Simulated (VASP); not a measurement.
# MgGe2 (P-1) in VASP: single point with PBEsol

Aim: the single point of MgGe2 with PBEsol.

Everything below comes from runs of VASP 6.6.1. Logs are shortened: lines on timing, memory, paths and dates and some standing lists are left out, and cuts for length are marked.

## (1) The cell of the first run

The typed cell holds 6 atoms: a = 5.894 Å, b = 5.754 Å, c = 6.815 Å, α = 116.56°, β = 116.64°, γ = 37.02°.

## (2) Single point, PBEsol

Contents of INCAR:

```
PREC = Accurate
ENCUT = 520
EDIFF = 1E-6
ISMEAR = -1
SIGMA = 0.05
LREAL = F
LASPH = T
NELM = 60
ALGO = Normal
ISIF = 2
LWAVE = F
LCHARG = F
GGA = PS
NBANDS = 39
```

Contents of KPOINTS:

```
Automatic mesh
0
Gamma
  6 7 4
```

Contents of POSCAR:

```
MgGe2
1.0
    5.5584819200     -1.9602757000      0.0000000000
    5.4844880800      1.7394163000      0.0000000000
   -3.2176250000      0.0643525000      6.0077740000
Ge Mg
4 2
Direct
    0.5292340000      0.5292340000      0.2936210000
    0.4707660000      0.4707660000      0.7063790000
    0.8803900000      0.8803900000      0.9854400000
    0.1196100000      0.1196100000      0.0145600000
    0.8152860000      0.8152860000      0.3492530000
    0.1847140000      0.1847140000      0.6507470000
```

Potentials or basis: VASP PAW PBE potentials, release 64 (Ge_d, Mg).

The run is started by

```
cat potpaw_PBE.64/Ge_d/POTCAR potpaw_PBE.64/Mg/POTCAR > POTCAR
mpirun -np 1 vasp_std > vasp.out
```

OUTCAR:

```text
PREC = Accurate
   ENCUT = 520
   EDIFF = 1E-6
   ISMEAR = -1
   LREAL = F
   LASPH = T
   NELM = 60
   ISIF = 2
   GGA = PS

 ion  position               nearest neighbor table
   1  0.529  0.529  0.294-   3 2.68   3 2.72   6 2.87   6 2.90   5 3.00   5 3.10   5 3.22
   2  0.471  0.471  0.706-   4 2.68   4 2.72   5 2.87   5 2.90   6 3.00   6 3.10   6 3.22
   3  0.880  0.880  0.985-   4 2.55   1 2.68   1 2.72   5 2.89   6 2.91   6 2.97
   4  0.120  0.120  0.015-   3 2.55   2 2.68   2 2.72   6 2.89   5 2.91   5 2.97
   5  0.815  0.815  0.349-   2 2.87   3 2.89   2 2.90   4 2.91   4 2.97   1 3.00   1 3.10   1 3.22
                             6 3.49   6 3.59   6 3.60
   6  0.185  0.185  0.651-   1 2.87   4 2.89   1 2.90   3 2.91   3 2.97   2 3.00   2 3.10   2 3.22
                             5 3.49   5 3.59   5 3.60

  LATTYP: Found a triclinic cell.
 ALAT       =     7.6718542100
 B/A-ratio  =     1.2990180665
 C/A-ratio  =     2.6019622207
 COS(alpha) =     0.0023600480
 COS(beta)  =     0.6705958866
 COS(gamma) =     0.7390358665

  Lattice vectors:

 A1 = (  -5.4104942400,  -5.4391083000,   0.0000000000)
 A2 = (  -3.0696373200,  -7.3350315000,   6.0077740000)
 A3 = ( -15.5766961600,  -3.3866782000, -12.0155480000)

Analysis of symmetry for initial positions (statically):
=====================================================================
 Subroutine PRICEL returns:
 Original cell was already a primitive cell.

 Routine SETGRP: Setting up the symmetry group for a
 triclinic supercell.

 Subroutine GETGRP returns: Found  2 space group operations
 (whereof  2 operations were pure point group operations)
 out of a pool of  2 trial point group operations.

The static configuration has the point symmetry S_2 .

Analysis of symmetry for dynamics (positions and initial velocities):
=====================================================================
 Subroutine PRICEL returns:
 Original cell was already a primitive cell.

 Routine SETGRP: Setting up the symmetry group for a
 triclinic supercell.

 Subroutine GETGRP returns: Found  2 space group operations
 (whereof  2 operations were pure point group operations)
 out of a pool of  2 trial point group operations.

The dynamic configuration has the point symmetry S_2 .

 Subroutine INISYM returns: Found  2 space group operations
 (whereof  2 operations are pure point group operations),
 and found     1 'primitive' translations

----------------------------------------------------------------------------------------

                                     Primitive cell

  volume of cell :     122.6765

  direct lattice vectors                    reciprocal lattice vectors
     5.558481920 -1.960275700  0.000000000     0.085183567 -0.268589099  0.048499353
     5.484488080  1.739416300  0.000000000     0.095999604  0.272212762  0.048499353
    -3.217625000  0.064352500  6.007774000     0.000000000  0.000000000  0.166451002

  length of vectors
     5.894014088  5.753709983  6.815467726     0.285917001  0.292690791  0.166451002

  position of ions in fractional coordinates (direct lattice)
     0.529234000  0.529234000  0.293621000
     0.470766000  0.470766000  0.706379000
     0.880390000  0.880390000  0.985440000
     0.119610000  0.119610000  0.014560000
     0.815286000  0.815286000  0.349253000
     0.184714000  0.184714000  0.650747000

  ion indices of the primitive-cell ions
   primitive index   ion index
                 1           1
                 2           2
                 3           3
                 4           4
                 5           5
                 6           6

----------------------------------------------------------------------------------------

 KPOINTS: Automatic mesh

Automatic generation of k-mesh.
 Grid dimensions read from file:
 generate k-points for:    6    7    4

 Generating k-lattice:

  Cartesian coordinates                     Fractional coordinates (reciprocal lattice)
     0.014197261 -0.044764850  0.008083226     0.166666667 -0.000000000  0.000000000
     0.013714229  0.038887537  0.006928479     0.000000000  0.142857143  0.000000000
     0.000000000  0.000000000  0.041612750     0.000000000  0.000000000  0.250000000

  Length of vectors
     0.047652833  0.041812970  0.041612750

  Shift w.r.t. Gamma in fractional coordinates (k-lattice)
     0.000000000  0.000000000  0.000000000

 Subroutine IBZKPT returns following result:
 ===========================================

 Found     86 irreducible k-points:

 Following reciprocal coordinates:
            Coordinates               Weight
  0.000000  0.000000  0.000000      1.000000
  0.166667  0.000000 -0.000000      2.000000
  0.333333  0.000000 -0.000000      2.000000
  0.500000  0.000000 -0.000000      1.000000
  0.000000  0.142857 -0.000000      2.000000
  0.166667  0.142857  0.000000      2.000000
[... 16 lines left out ...]
  0.000000  0.000000  0.250000      2.000000
  0.166667  0.000000  0.250000      2.000000
 [... further k-points ...]
   k-points           NKPTS =     86   k-points in BZ     NKDIM =     86   number of bands    NBANDS=     39
   number of dos      NEDOS =    301   number of ions     NIONS =      6
   total plane-waves  NPLWV = 124416
   dimension x,y,z NGX =    48 NGY =   48 NGZ =   54
   dimension x,y,z NGXF=    96 NGYF=   96 NGZF=  108
   ions per type =               4   2
   NGX,Y,Z   is equivalent  to a cutoff of  13.54, 13.87, 13.17 a.u.
   NGXF,Y,Z  is equivalent  to a cutoff of  27.08, 27.74, 26.34 a.u.
 SYSTEM =  unknown system
   PREC   = accura    normal or accurate (medium, high low for compatibility)
   ISTART =      0    job   : 0-new  1-cont  2-samecut
   ICHARG =      2    charge: 1-file 2-atom 10-const
   ISPIN  =      1    spin polarized calculation?
   LNONCOLLINEAR =      F non collinear calculations
   LSORBIT =      F    spin-orbit coupling
   LASPH  =      T    aspherical Exc in radial PAW
   ENCUT  =  520.0 eV  38.22 Ry    6.18 a.u.  10.96 10.70 12.67*2*pi/ulx,y,z
   NELM   =     60;   NELMIN=  2; NELMDL= -5     # of ELM steps
   EDIFF  = 0.1E-05   stopping-criterion for ELM
   LREAL  =      F    real-space projection
   EDIFFG = 0.1E-04   stopping-criterion for IOM
   NSW    =      0    number of steps for IOM
   IBRION =     -1    ionic relax: 0-MD 1-quasi-New 2-CG
   NFREE  =      0    steps in history (QN), initial steepest desc. (CG)
   ISIF   =      2    stress and relaxation
   ISYM   =      2    0-nonsym 1-usesym 2-fastsym
   POTIM  = 0.5000    time-step for ionic-motion
   TEBEG  =    0.0;   TEEND  =   0.0 temperature during run
   PSTRESS=    0.0 pullay stress
   NELECT =      60.0000    total number of electrons
   NUPDOWN=      -1.0000    fix difference up-down
   EMIN   =  10.00;   EMAX   =-10.00  energy-range for DOS
   EFERMI =   0.00;   METHOD = LEGACY
   ISMEAR =    -1;   SIGMA  =   0.05  broadening in eV -4-tet -1-fermi 0-gaus
   EFERMI_NEDOS =   21; number of points for ismear=-14 and -15
   IALGO  =     38    algorithm
   IMIX   =      4    mixing-type and parameters
     AMIX     =   0.40;   BMIX     =  1.00
     AMIX_MAG =   1.60;   BMIX_MAG =  1.00
  volume/ion in A,a.u.               =      20.45       137.98
  Fermi-wavevector in a.u.,A,eV,Ry     =   1.289847  2.437457 22.636079  1.663705
  Thomas-Fermi vector in A             =   2.421715
   LORBIT       =      0    0 simple, 1 ext, 2 COOP (PROOUT), +10 PAW based schemes
   GGA     = PS    functional components
   LHFCALC =     F    Hartree Fock is set to
   AEXX    =    0.0000 exact exchange contribution
   IVDW    =     0    specifies the selected vdW correction
   LEPSILON=     F    determine dielectric tensor
   LRPA    =     F    only Hartree local field effects (RPA)
 non-spin polarized calculation
  energy-cutoff  :      520.00
  volume of cell :      122.68
 maximum number of plane-waves:      3336
 NGX is ok and might be reduce to    48

 number of electron      60.0000008 magnetization

 Free energy of the ion-electron system (eV)
  ---------------------------------------------------
  ext. energy  EPLUGINS =         0.00000000
  ---------------------------------------------------
  free energy    TOTEN  =       -23.07004891 eV

  energy without entropy =      -23.05495570  energy(sigma->0) =      -23.06250230

 E-fermi :   4.8491     XC(G=0): -10.2494

 val. band max:        4.8244272788   @ k =  -0.1667   0.2857   0.0000
 cond. band min:       4.8589190896   @ k =  -0.0000   0.2857   0.2500
 fundamental gap:      0.0344918107
 Fermi energy:         4.8490565807

 k-point     1 :       0.0000    0.0000    0.0000
  band No.  band energies     occupation
      1     -19.6086      2.00000
      2     -19.6084      2.00000
      3     -19.5983      2.00000
      4     -19.5794      2.00000
      5     -19.5693      2.00000
      6     -19.5660      2.00000
[... 31 lines left out ...]
     38      10.2793      0.00000
     39      10.8236      0.00000

 k-point     2 :       0.1667    0.0000   -0.0000
  band No.  band energies     occupation
      1     -19.6059      2.00000
      2     -19.6040      2.00000
      3     -19.5965      2.00000
      4     -19.5788      2.00000
      5     -19.5683      2.00000
      6     -19.5621      2.00000
[... 31 lines left out ...]
     38      10.6947      0.00000
     39      10.9515      0.00000

 k-point     3 :       0.3333    0.0000   -0.0000
  band No.  band energies     occupation
      1     -19.5997      2.00000
      2     -19.5958      2.00000
      3     -19.5906      2.00000
      4     -19.5786      2.00000
      5     -19.5677      2.00000
      6     -19.5524      2.00000
[... 832 lines left out ...]
 k-point    23 :       0.0000    0.0000    0.2500
  band No.  band energies     occupation
      1     -19.6102      2.00000
      2     -19.6067      2.00000
      3     -19.5971      2.00000
      4     -19.5788      2.00000
      5     -19.5678      2.00000
      6     -19.5648      2.00000
[... 31 lines left out ...]
     38      10.2016      0.00000
     39      11.3733      0.00000

 k-point    24 :       0.1667    0.0000    0.2500
  band No.  band energies     occupation
      1     -19.6070      2.00000
      2     -19.6041      2.00000
      3     -19.5948      2.00000
      4     -19.5773      2.00000
      5     -19.5673      2.00000
      6     -19.5605      2.00000
[... 31 lines left out ...]
     38      10.9664      0.00000
     39      11.0382      0.00000

 [... further k-points ...]

------------------------ aborting loop because EDIFF is reached ----------------------------------------

  FORCE on cell =-STRESS in cart. coord.  units (eV):
  Direction    XX          YY          ZZ          XY          YZ          ZX
  --------------------------------------------------------------------------------------
  -------------------------------------------------------------------------------------
  Total       -1.7371411     -2.7514356     -1.9740912      0.5143933      0.2023543     -0.1096282
  in kB      -22.6873815    -35.9342535    -25.7819938      6.7180709      2.6427843     -1.4317649
  external PRESSURE =     -28.1345429 kB  Pullay stress =       0.0000000 kB

 VOLUME and BASIS-vectors are now :
 -----------------------------------------------------------------------------
  energy-cutoff  :      520.00
  volume of cell :      122.68
      direct lattice vectors                 reciprocal lattice vectors
     5.558481920 -1.960275700  0.000000000     0.085183567 -0.268589099  0.048499353
     5.484488080  1.739416300  0.000000000     0.095999604  0.272212762  0.048499353
    -3.217625000  0.064352500  6.007774000     0.000000000  0.000000000  0.166451002

 POSITION                                       TOTAL-FORCE (eV/Angst)
 -----------------------------------------------------------------------------------
      4.89955     -0.09799      1.76401        -0.068511      0.030761     -0.017873
      2.92579     -0.05852      4.24377         0.068511     -0.030761      0.017873
      6.55134     -0.13103      5.92030         0.048644     -0.058952      0.103344
      1.27400     -0.02548      0.08747        -0.048644      0.058952     -0.103344
      7.87941     -0.15759      2.09823        -0.019134     -0.012378     -0.004732
     -0.05407      0.00108      3.90954         0.019134      0.012378      0.004732
 -----------------------------------------------------------------------------------
    total drift:                               -0.000000     -0.000000      0.000000

  FREE ENERGIE OF THE ION-ELECTRON SYSTEM (eV)
  ---------------------------------------------------
  free  energy   TOTEN  =       -23.0700489106 eV

  energy  without entropy=      -23.0549556962  energy(sigma->0) =      -23.06250230
```

Run time: 18 min. Hardware: 1 thread of Intel Xeon 6975P-C (Granite Rapids), shared host; peak memory 0.55 GiB.

What came out:

- Free energy: -23.0700 eV
- Pressure: -2.8 GPa
- Largest force: 0.129 eV/Å
- Band gap on the k mesh: zero (bands 30 and 31 overlap by 2.03 eV)

Forces on the atoms (eV/Å):
```
Ge  -0.069  0.031 -0.018
Ge   0.069 -0.031  0.018
Ge   0.049 -0.059  0.103
Ge  -0.049  0.059 -0.103
Mg  -0.019 -0.012 -0.005
Mg   0.019  0.012  0.005
```

Stress tensor (GPa, compression positive):
```
-2.27  0.67 -0.14
 0.67 -3.59  0.26
-0.14  0.26 -2.58
```

Caveat: the PAW data sets were made with another functional, which shifts forces and pressure a little.

The gap in the log of VASP goes by the Fermi energy; the results here count the filled bands.